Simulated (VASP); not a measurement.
**Sc2Si3Se: single point with PBE**

Crystal: Sc2Si3Se.

```
CELL_PARAMETERS angstrom
3.30622 0.00000 0.00000
-1.65311 2.86327 0.00000
0.00000 0.00000 13.11291
ATOMIC_POSITIONS crystal
Sc 0.00000 0.00000 0.29522
Sc 0.00000 0.00000 0.70478
Si 0.33333 0.66667 0.13681
Si 0.66667 0.33333 0.86319
Si 0.00000 0.00000 0.50000
Se 0.00000 0.00000 0.00000
```

The cell was generated, and may not be a known phase.

```yaml
Program: VASP 6.6.1
Task: single point
Functional: PBE
Potentials_or_basis: VASP PAW PBE potentials, release 64 (Sc_sv, Si, Se)
Cutoff: 520 eV
k_mesh: 6 × 6 × 2
Occupations: gaussian, width 0.1 eV
Spin: no spin polarisation
```

```json
{
 "Pressure": "0.1 GPa",
 "Largest force": "0.011 eV/Å",
 "Band gap on the k mesh": "zero (bands 20 and 21 overlap by 1.84 eV)"
}
```

Forces on the atoms (eV/Å):
```
Sc   0.000  0.000  0.007
Sc   0.000  0.000 -0.007
Si   0.000  0.000 -0.011
Si   0.000  0.000  0.011
Si   0.000  0.000  0.000
Se   0.000  0.000  0.000
```

Stress tensor (GPa, compression positive):
```
0.05 0.00 0.00
0.00 0.05 0.00
0.00 0.00 0.21
```

Levels at points of the mesh, in eV from the Fermi level:
| k point | band 17 | band 18 | band 19 | band 20 | band 21 | band 22 | band 23 | band 24 |
| --- | --- | --- | --- | --- | --- | --- | --- | --- |
| (0.00, 0.00, 0.00) | -0.73 | -0.45 | 1.30 | 1.30 | 1.35 | 1.35 | 1.81 | 2.44 |
| (0.50, 0.00, 0.00) | -2.73 | -1.60 | -1.12 | -0.35 | -0.11 | 0.37 | 0.90 | 1.14 |
| (0.00, 0.00, 0.50) | -0.73 | -0.69 | 1.30 | 1.30 | 1.35 | 1.35 | 1.89 | 2.34 |
| (0.50, 0.00, 0.50) | -2.73 | -1.25 | -1.12 | -0.50 | -0.05 | 0.32 | 0.83 | 0.92 |

It took 39 s on 1 thread of Intel(R) Xeon(R) 6975P-C (Granite Rapids) (shared host), peak memory 0.27 GiB.

Caveat: the k points lie up to 0.37 Å⁻¹ apart, too coarse for converged energies and pressures of a metal.
